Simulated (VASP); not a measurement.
Fe:

```
Fe
1.0
     0.00000    1.94174    1.96511
     1.49844    0.00000    1.96511
     1.49844    1.94174    0.00000
Fe
1
Direct
  0.00000 0.00000 0.00000
```

Base run:

```yaml
Program: VASP 6.6.1
Functional: r2SCAN
Potentials_or_basis: VASP PAW PBE potentials, release 64 (Fe)
Cutoff: 660 eV
k_mesh: 14 × 14 × 14
Occupations: fermi-dirac, width 0.1 eV
Spin: collinear spin, ferromagnetic start
Starting_moments: "[3.0] μB"
Hubbard_terms: Fe d U = 1.5 eV
```

Its results: pressure 12.4 GPa; net moment 2.78 μB per cell; site moments Fe +2.86 μB.

Question: The run is repeated on the same cell with these changes: hubbard terms from Fe d U = 1.5 eV to Fe d U = 4.5 eV. What comes out?

Answer: Pressure 25.6 GPa; net moment 2.94 μB per cell; site moments Fe +3.07 μB.

Caveats: the PAW data sets were made with another functional, which shifts forces and pressure a little; the U is typed as a test and isn't derived for this compound; the cell stands under pressure (at least some runs); the stress differs along the axes, from 14 to 38 GPa (at least some runs).

Timing: of two timed runs behind this (r2SCAN+U single point), the shorter took 22 min of wall time and the longer 32 min, on one MPI rank of virtual AMD Turin. Launch command: `mpirun -np 1 vasp_std > vasp.out`. The hosts were shared with other jobs.
